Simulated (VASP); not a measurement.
Wanted: the native input for a VASP 6.6.1 run.

```
Task                   : single point
Functional             : LDA
Potentials or basis    : VASP PAW LDA potentials, release 64 (Cr_pv)
Cutoff                 : 520 eV
k mesh                 : 22 × 22 × 22
Occupations            : gaussian, width 0.05 eV
Spin                   : no spin polarisation
Dipole correction      : no
Further INCAR settings : ALGO = Normal; EDIFF = 1e-06; NBANDS = 12
```

The structure of Cr lies in POSCAR:

```
Cr
1.0
   -1.3942323889      1.3942323889      1.3942323889
    1.3942323889     -1.3942323889      1.3942323889
    1.3942323889      1.3942323889     -1.3942323889
Cr
1
Direct
    0.0000000000      0.0000000000      0.0000000000
```

These files were run (other wordings do the same):

INCAR

```
SYSTEM = Cr
PREC = Accurate
ENCUT = 520
EDIFF = 1E-6
ISMEAR = 0
SIGMA = 0.05
LREAL = .False.
LASPH = .True.
NELM = 100
ALGO = Normal
ISIF = 2
LWAVE = .False.
LCHARG = .False.
GGA = CA
NBANDS = 12
```

KPOINTS

```
Automatic mesh
0
Gamma
  22 22 22
  0 0 0
```

Potentials or basis: VASP PAW LDA potentials, release 64 (Cr_pv).

The run is started by

```console
$ cat potpaw_LDA.64/Cr_pv/POTCAR > POTCAR
$ mpirun -np 1 vasp_std > vasp.out
```

Results of the run:

```yaml
Pressure: 0.1 GPa
Band_gap_on_the_k_mesh: zero (band 6 reaches 14.43 eV, above the bottom of band 7 at 10.72 eV)
```

Caveat: the run has no spin polarisation.

Wall time 39 s on 1 thread of AMD EPYC 7R43 64-Core Processor (Zen 3), on a shared host, peak memory 0.11 GiB.
